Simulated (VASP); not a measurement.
# Nb (Im-3m) in VASP: notebook

The runs below take Nb through single point, relaxation of cell and atoms, with PBEsol.

All numbers are computed with VASP 6.6.1; they aren't measurements. Logs are shortened: lines on timing, memory, paths and dates and some standing lists are left out, and cuts for length are marked.

**1. The cell of the first run**

The structure is cubic, space group Im-3m (No. 229). Conventional cell: a = 3.272 Å, b = 3.272 Å, c = 3.272 Å, α = 90.00°, β = 90.00°, γ = 90.00°. Nb (site symmetry m-3m) has 14 Nb at 2.83 to 3.27 Å within 3.7 Å.

**2. Single point, PBEsol**

INCAR reads:

```
SYSTEM = Nb
ALGO = Normal
EDIFF = 1E-6
ENCUT = 500
GGA = PS
GGA_COMPAT = .FALSE.
ISIF = 2
ISMEAR = 0
LASPH = .TRUE.
LCHARG = .FALSE.
LREAL = .FALSE.
LWAVE = .FALSE.
NBANDS = 12
NELM = 120
PREC = Accurate
SIGMA = 0.1
```

KPOINTS reads:

```
k-points
0
G
  18 18 18
  0 0 0
```

POSCAR reads:

```
Nb
1.0
   -1.6362040432      1.6362040432      1.6362040432
    1.6362040432     -1.6362040432      1.6362040432
    1.6362040432      1.6362040432     -1.6362040432
Nb
1
Direct
    0.0000000000      0.0000000000      0.0000000000
```

Potentials or basis: VASP PAW PBE potentials, release 64 (Nb_sv).

Started as:

```bash
$ cat potpaw_PBE.64/Nb_sv/POTCAR > POTCAR
$ mpirun -np 1 vasp_std > vasp.out
```

OUTCAR:

```text
SYSTEM = Nb
   EDIFF = 1E-6
   ENCUT = 500
   GGA = PS
   ISIF = 2
   ISMEAR = 0
   LASPH = .TRUE.
   LREAL = .FALSE.
   NELM = 120
   PREC = Accurate

 ion  position               nearest neighbor table
   1  0.000  0.000  0.000-

  LATTYP: Found a body centered cubic cell.
 ALAT       =     3.2724080864

  Lattice vectors:

 A1 = (  -1.6362040432,   1.6362040432,   1.6362040432)
 A2 = (   1.6362040432,  -1.6362040432,   1.6362040432)
 A3 = (   1.6362040432,   1.6362040432,  -1.6362040432)

Analysis of symmetry for initial positions (statically):
=====================================================================
 Subroutine PRICEL returns:
 Original cell was already a primitive cell.

 Routine SETGRP: Setting up the symmetry group for a
 body centered cubic supercell.

 Subroutine GETGRP returns: Found 48 space group operations
 (whereof 48 operations were pure point group operations)
 out of a pool of 48 trial point group operations.

The static configuration has the point symmetry O_h .

Analysis of symmetry for dynamics (positions and initial velocities):
=====================================================================
 Subroutine PRICEL returns:
 Original cell was already a primitive cell.

 Routine SETGRP: Setting up the symmetry group for a
 body centered cubic supercell.

 Subroutine GETGRP returns: Found 48 space group operations
 (whereof 48 operations were pure point group operations)
 out of a pool of 48 trial point group operations.

The dynamic configuration has the point symmetry O_h .

 Subroutine INISYM returns: Found 48 space group operations
 (whereof 48 operations are pure point group operations),
 and found     1 'primitive' translations

----------------------------------------------------------------------------------------

                                     Primitive cell

  volume of cell :      17.5215

  direct lattice vectors                    reciprocal lattice vectors
    -1.636204043  1.636204043  1.636204043     0.000000000  0.305585359  0.305585359
     1.636204043 -1.636204043  1.636204043     0.305585359  0.000000000  0.305585359
     1.636204043  1.636204043 -1.636204043     0.305585359  0.305585359  0.000000000

  length of vectors
     2.833988534  2.833988534  2.833988534     0.432162959  0.432162959  0.432162959

  position of ions in fractional coordinates (direct lattice)
     0.000000000  0.000000000  0.000000000

  ion indices of the primitive-cell ions
   primitive index   ion index
                 1           1

----------------------------------------------------------------------------------------

 KPOINTS: k-points

Automatic generation of k-mesh.
 Grid dimensions read from file:
 generate k-points for:   18   18   18

 Generating k-lattice:

  Cartesian coordinates                     Fractional coordinates (reciprocal lattice)
     0.000000000  0.016976964  0.016976964     0.055555556  0.000000000  0.000000000
     0.016976964  0.000000000  0.016976964     0.000000000  0.055555556  0.000000000
     0.016976964  0.016976964  0.000000000     0.000000000  0.000000000  0.055555556

  Length of vectors
     0.024009053  0.024009053  0.024009053

  Shift w.r.t. Gamma in fractional coordinates (k-lattice)
     0.000000000  0.000000000  0.000000000

 Subroutine IBZKPT returns following result:
 ===========================================

 Found    195 irreducible k-points:

 Following reciprocal coordinates:
            Coordinates               Weight
  0.000000  0.000000  0.000000      1.000000
  0.055556  0.000000  0.000000     12.000000
  0.111111  0.000000  0.000000     12.000000
  0.166667  0.000000  0.000000     12.000000
  0.222222  0.000000  0.000000     12.000000
  0.277778  0.000000  0.000000     12.000000
[... 16 lines left out ...]
  0.333333  0.111111 -0.000000     48.000000
  0.388889  0.111111 -0.000000     48.000000
 [... further k-points ...]
   k-points           NKPTS =    195   k-points in BZ     NKDIM =    195   number of bands    NBANDS=     12
   number of dos      NEDOS =    301   number of ions     NIONS =      1
   total plane-waves  NPLWV =  13824
   dimension x,y,z NGX =    24 NGY =   24 NGZ =   24
   dimension x,y,z NGXF=    48 NGYF=   48 NGZF=   48
   ions per type =               1
   NGX,Y,Z   is equivalent  to a cutoff of  14.08, 14.08, 14.08 a.u.
   NGXF,Y,Z  is equivalent  to a cutoff of  28.16, 28.16, 28.16 a.u.
 SYSTEM =  Nb
   PREC   = accura    normal or accurate (medium, high low for compatibility)
   ISTART =      0    job   : 0-new  1-cont  2-samecut
   ICHARG =      2    charge: 1-file 2-atom 10-const
   ISPIN  =      1    spin polarized calculation?
   LNONCOLLINEAR =      F non collinear calculations
   LSORBIT =      F    spin-orbit coupling
   LASPH  =      T    aspherical Exc in radial PAW
   ENCUT  =  500.0 eV  36.75 Ry    6.06 a.u.   5.17  5.17  5.17*2*pi/ulx,y,z
   NELM   =    120;   NELMIN=  2; NELMDL= -5     # of ELM steps
   EDIFF  = 0.1E-05   stopping-criterion for ELM
   LREAL  =      F    real-space projection
   EDIFFG = 0.1E-04   stopping-criterion for IOM
   NSW    =      0    number of steps for IOM
   IBRION =     -1    ionic relax: 0-MD 1-quasi-New 2-CG
   NFREE  =      0    steps in history (QN), initial steepest desc. (CG)
   ISIF   =      2    stress and relaxation
   ISYM   =      2    0-nonsym 1-usesym 2-fastsym
   POTIM  = 0.5000    time-step for ionic-motion
   TEBEG  =    0.0;   TEEND  =   0.0 temperature during run
   PSTRESS=    0.0 pullay stress
   NELECT =      13.0000    total number of electrons
   NUPDOWN=      -1.0000    fix difference up-down
   EMIN   =  10.00;   EMAX   =-10.00  energy-range for DOS
   EFERMI =   0.00;   METHOD = LEGACY
   ISMEAR =     0;   SIGMA  =   0.10  broadening in eV -4-tet -1-fermi 0-gaus
   EFERMI_NEDOS =   21; number of points for ismear=-14 and -15
   IALGO  =     38    algorithm
   IMIX   =      4    mixing-type and parameters
     AMIX     =   0.40;   BMIX     =  1.00
     AMIX_MAG =   1.60;   BMIX_MAG =  1.00
  volume/ion in A,a.u.               =      17.52       118.24
  Fermi-wavevector in a.u.,A,eV,Ry     =   1.482058  2.800683 29.885135  2.196495
  Thomas-Fermi vector in A             =   2.595891
   LORBIT       =      0    0 simple, 1 ext, 2 COOP (PROOUT), +10 PAW based schemes
   GGA     = PS    functional components
   LHFCALC =     F    Hartree Fock is set to
   AEXX    =    0.0000 exact exchange contribution
   IVDW    =     0    specifies the selected vdW correction
   LEPSILON=     F    determine dielectric tensor
   LRPA    =     F    only Hartree local field effects (RPA)
 non-spin polarized calculation
 Gauss-broadening in eV      SIGMA  =   0.10
  energy-cutoff  :      500.00
  volume of cell :       17.52
 maximum number of plane-waves:       466
 NGX is ok and might be reduce to    24

 number of electron      13.0000001 magnetization

 Free energy of the ion-electron system (eV)
  ---------------------------------------------------
  ext. energy  EPLUGINS =         0.00000000
  ---------------------------------------------------
  free energy    TOTEN  =       -10.95523341 eV

  energy without entropy =      -10.94736635  energy(sigma->0) =      -10.95129988

 E-fermi :  11.4172     XC(G=0): -12.7733

 val. band max:       11.4148965666   @ k =   0.2778   0.1111   0.0556
 cond. band min:      11.4189713635   @ k =   0.3333   0.1667   0.1667
 fundamental gap:      0.0040747969
 Fermi energy:        11.4171959146

 k-point     1 :       0.0000    0.0000    0.0000
  band No.  band energies     occupation
      1     -42.8043      2.00000
      2     -18.0574      2.00000
      3     -18.0574      2.00000
      4     -18.0574      2.00000
      5       5.4116      2.00000
      6      11.7893      0.00000
      7      11.7893      0.00000
      8      11.7893      0.00000
      9      14.7925      0.00000
     10      14.7925      0.00000
     11      25.7203      0.00000
     12      25.7203      0.00000

 k-point     2 :       0.0556    0.0000    0.0000
  band No.  band energies     occupation
      1     -42.7962      2.00000
      2     -18.1063      2.00000
      3     -18.0721      2.00000
      4     -18.0578      2.00000
      5       5.5443      2.00000
      6      11.7063      0.00004
      7      11.7702      0.00000
      8      11.9163      0.00000
      9      14.6606      0.00000
     10      14.7920      0.00000
     11      25.8327      0.00000
     12      25.9495      0.00000

 k-point     3 :       0.1111    0.0000    0.0000
  band No.  band energies     occupation
      1     -42.7727      2.00000
      2     -18.2454      2.00000
      3     -18.1142      2.00000
      4     -18.0591      2.00000
      5       5.9241      2.00000
      6      11.4770      0.39755
      7      11.6895      0.00012
      8      12.2929      0.00000
      9      14.3809      0.00000
     10      14.7979      0.00000
     11      26.1125      0.00000
     12      26.6152      0.00000

 k-point     4 :       0.1667    0.0000    0.0000
  band No.  band energies     occupation
      1     -42.7364      2.00000
      2     -18.4541      2.00000
      3     -18.1781      2.00000
      4     -18.0611      2.00000
      5       6.4893      2.00000
      6      11.1510      1.99983
      7      11.5160      0.16242
      8      12.9048      0.00000
      9      14.1819      0.00000
     10      14.8269      0.00000
     11      26.3566      0.00000
     12      27.6730      0.00000

 k-point     5 :       0.2222    0.0000    0.0000
  band No.  band energies     occupation
      1     -42.6917      2.00000
      2     -18.7034      2.00000
      3     -18.2554      2.00000
      4     -18.0636      2.00000
      5       7.1153      2.00000
      6      10.7849      2.00000
      7      11.3359      1.74961
      8      13.7257      0.00000
      9      14.1897      0.00000
     10      14.8964      0.00000
     11      26.2185      0.00000
     12      27.9510      0.00000
[... 228 lines left out ...]
      1     -42.6288      2.00000
      2     -18.9939      2.00000
      3     -18.3542      2.00000
      4     -18.1254      2.00000
      5       7.9450      2.00000
      6      10.4380      2.00000
      7      10.9720      2.00000
      8      14.0254      0.00000
      9      15.2583      0.00000
     10      15.3902      0.00000
     11      25.9262      0.00000
     12      27.2578      0.00000

 k-point    22 :       0.2778    0.1111    0.0000
  band No.  band energies     occupation
      1     -42.5859      2.00000
      2     -19.1941      2.00000
      3     -18.4454      2.00000
      4     -18.1308      2.00000
      5       8.1398      2.00000
      6      10.1575      2.00000
      7      11.3568      1.60658
      8      14.2925      0.00000
      9      15.4668      0.00000
     10      16.4568      0.00000
     11      24.9908      0.00000
     12      26.2967      0.00000

 k-point    23 :       0.3333    0.1111   -0.0000
  band No.  band energies     occupation
      1     -42.5507      2.00000
      2     -19.3536      2.00000
      3     -18.5201      2.00000
      4     -18.1347      2.00000
      5       8.0858      2.00000
      6       9.9526      2.00000
      7      12.0147      0.00000
      8      14.5678      0.00000
      9      15.6167      0.00000
     10      17.5620      0.00000
     11      24.2195      0.00000
     12      25.1235      0.00000

 k-point    24 :       0.3889    0.1111   -0.0000
  band No.  band energies     occupation
      1     -42.5275      2.00000
      2     -19.4561      2.00000
      3     -18.5688      2.00000
      4     -18.1371      2.00000
      5       7.9815      2.00000
      6       9.8267      2.00000
      7      12.6245      0.00000
      8      14.6901      0.00000
      9      15.8248      0.00000
     10      18.4319      0.00000
     11      23.6488      0.00000
     12      24.2248      0.00000

 [... further k-points ...]

------------------------ aborting loop because EDIFF is reached ----------------------------------------

  FORCE on cell =-STRESS in cart. coord.  units (eV):
  Direction    XX          YY          ZZ          XY          YZ          ZX
  --------------------------------------------------------------------------------------
  -------------------------------------------------------------------------------------
  Total       -0.0391106     -0.0391106     -0.0391106      0.0000000      0.0000000     -0.0000000
  in kB       -3.5762853     -3.5762853     -3.5762853      0.0000000      0.0000000     -0.0000000
  external PRESSURE =      -3.5762853 kB  Pullay stress =       0.0000000 kB

 VOLUME and BASIS-vectors are now :
 -----------------------------------------------------------------------------
  energy-cutoff  :      500.00
  volume of cell :       17.52
      direct lattice vectors                 reciprocal lattice vectors
    -1.636204043  1.636204043  1.636204043     0.000000000  0.305585359  0.305585359
     1.636204043 -1.636204043  1.636204043     0.305585359  0.000000000  0.305585359
     1.636204043  1.636204043 -1.636204043     0.305585359  0.305585359  0.000000000

 POSITION                                       TOTAL-FORCE (eV/Angst)
 -----------------------------------------------------------------------------------
      0.00000      0.00000      0.00000         0.000000      0.000000     -0.000000
 -----------------------------------------------------------------------------------
    total drift:                                0.000000      0.000000     -0.000000

  FREE ENERGIE OF THE ION-ELECTRON SYSTEM (eV)
  ---------------------------------------------------
  free  energy   TOTEN  =       -10.9552334103 eV

  energy  without entropy=      -10.9473663471  energy(sigma->0) =      -10.95129988
```

It took 34 s on 1 thread of Intel Xeon 8481C, shared host; peak memory 0.16 GiB.

Results:

```
Free energy            : -10.9552 eV
Pressure               : -0.4 GPa
Band gap on the k mesh : zero (an odd number of electrons rules out a gap without spin polarisation)
```

Levels at points of the mesh, in eV from the Fermi level:
| k point | band 4 | band 5 | band 6 | band 7 | band 8 | band 9 |
| --- | --- | --- | --- | --- | --- | --- |
| (0.00, 0.00, 0.00) | -29.47 | -6.01 | 0.37 | 0.37 | 0.37 | 3.38 |
| (0.50, 0.00, 0.00) | -29.49 | -3.84 | -1.73 | 2.44 | 3.43 | 4.13 |
| (0.50, 0.50, 0.50) | -30.49 | -3.88 | -3.88 | 5.85 | 5.85 | 5.85 |

Caveat: the PAW data sets were made with another functional, which shifts forces and pressure a little.

**3. Relaxation of cell and atoms, PBEsol**

This run uses another cell than the first one, of 18.15 Å³/atom.

INCAR reads:

```
PREC = Accurate
ENCUT = 500
EDIFF = 1E-7
ISMEAR = 0
SIGMA = 0.1
LREAL = F
LASPH = T
NELM = 120
ALGO = Normal
ISIF = 3
LWAVE = F
LCHARG = F
GGA = PS
IBRION = 2
NSW = 70
EDIFFG = -0.005
GGA_COMPAT = F
NELMIN = 4
```

KPOINTS reads:

```
regular mesh
0
Gamma
  18 18 18
```

POSCAR reads:

```
Nb
1.0
   -1.6555580008      1.6555580008      1.6555580008
    1.6555580008     -1.6555580008      1.6555580008
    1.6555580008      1.6555580008     -1.6555580008
Nb
1
Direct
    0.0000000000      0.0000000000      0.0000000000
```

Potentials or basis: VASP PAW PBE potentials, release 64 (Nb_sv).

Started as:

```bash
$ cat potpaw_PBE.64/Nb_sv/POTCAR > POTCAR
$ mpirun -np 1 vasp_std > vasp.out
```

Run time: 1.8 min. Hardware: 1 thread of Intel Xeon 8481C, shared host; peak memory 0.17 GiB.

The run converged. Its results:

* Free energy: -10.9561 eV
* Relaxed volume: 17.49 Å³/atom
* Relaxed cell: a = 2.832 Å, b = 2.832 Å, c = 2.832 Å, α = 109.47°, β = 109.47°, γ = 109.47°
* Space group after relaxing (to 0.1 Å): Im-3m (No. 229)
* Energy gained by relaxing: 13.3 meV/atom
* Ionic steps: 4
* Pressure after relaxing: 0.0 GPa
* Band gap on the k mesh: zero (an odd number of electrons rules out a gap without spin polarisation)

Step by step:
```tsv
step	energy change (eV)	largest force (eV/Å)	pressure (GPa)	volume (Å³)
1	0.0000	0.0000	-6.28	18.15
2	0.0338	0.0000	13.82	16.34
3	-0.0133	0.0000	-0.15	17.51
4	-0.0133	0.0000	-0.01	17.49
```

Final structure:
```yaml
crystal:
  lattice:
    - [-1.63531, 1.63531, 1.63531]
    - [1.63531, -1.63531, 1.63531]
    - [1.63531, 1.63531, -1.63531]
  atoms:
    - { symbol: Nb, position: [0.00000, 0.00000, 0.00000] }
```

Levels at points of the mesh, in eV from the Fermi level:
```tsv
k point	band 2	band 3	band 4	band 5	band 6	band 7	band 8	band 9	band 10
(0.00, 0.00, 0.00)	-29.47	-29.47	-29.47	-6.01	0.37	0.37	0.37	3.38	3.38
(0.50, 0.00, 0.00)	-30.97	-29.94	-29.48	-3.85	-1.74	2.44	3.43	4.14	6.67
(0.50, 0.50, 0.50)	-30.49	-30.49	-30.49	-3.89	-3.89	5.86	5.86	5.86	9.32
```

Caveat: the PAW data sets were made with another functional, which shifts forces and pressure a little.
